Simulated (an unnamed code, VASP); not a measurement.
## One calculation of C12N, two programs

```
C N
1.0
     5.05093    0.00000    0.00000
     0.00000    5.05093    0.00000
     0.00000    0.00000   22.37549
C N
24 2
Direct
  0.00000 0.25000 0.17877
  0.00000 0.75000 0.17877
  0.50000 0.25000 0.17877
  0.50000 0.75000 0.17877
  0.00000 0.00000 0.21867
  0.00000 0.50000 0.21867
  0.50000 0.00000 0.21867
  0.50000 0.50000 0.21867
  0.25000 0.00000 0.25858
  0.25000 0.50000 0.25858
  0.75000 0.00000 0.25858
  0.75000 0.50000 0.25858
  0.25000 0.25000 0.29760
  0.25000 0.75000 0.29760
  0.75000 0.25000 0.29760
  0.75000 0.75000 0.29760
  0.00000 0.25000 0.33949
  0.00000 0.75000 0.33949
  0.50000 0.25000 0.33949
  0.50000 0.75000 0.33949
  0.00000 0.00000 0.37432
  0.00000 0.50000 0.37432
  0.50000 0.00000 0.37432
  0.50000 0.50000 0.37432
  0.56736 0.37500 0.43867
  0.93264 0.37500 0.43867
```

Alike in both runs: task single point; functional PBE; k mesh 5 × 5 × 1; occupations gaussian, width 0.05 eV; no spin polarisation.

|  | VASP | unnamed code |
| --- | --- | --- |
| version | VASP 6.6.1 | unnamed code |
| potentials or method | VASP PAW PBE potentials, release 64 (C, N) | scalar-relativistic, plane waves, PAW |
| plane-wave cutoff (eV) | 520 | 420 |
| valence electrons in the cell | 106 | 106 |

|  | VASP | unnamed code | unnamed code less VASP |
| --- | --- | --- | --- |
| gap on the k mesh at the Fermi level (eV) | none | none | - |
| rms of the force components (eV/Å) | 1.378 | 1.383 | +0.0052 |

Atom by atom the forces differ by 0.012 eV/Å (rms over components). A gap of «none» marks a metal or a gap that the smearing closes. The functional is the same, so the differences come from potentials, cutoffs and numerics.

Run times:

|  | VASP | unnamed code |
| --- | --- | --- |
| wall time | not given | 47 s |
| run on | 1 core | 2 threads |
| processor | Intel Xeon 6975P-C (Granite Rapids) | Arm Neoverse N1 |
| launch command | `mpirun -np 1 vasp_std > vasp.out` | `dft run input.yaml --threads 2 --pin off --max-ram 6144MiB --backend cpu --events-out ev --progress --plain --runs-dir out` |

Each run was timed once on a host shared with other jobs, which can slow it. A run may also have computed things that aren't shown. The unnamed code was a development build. These times show the scale of the cost.
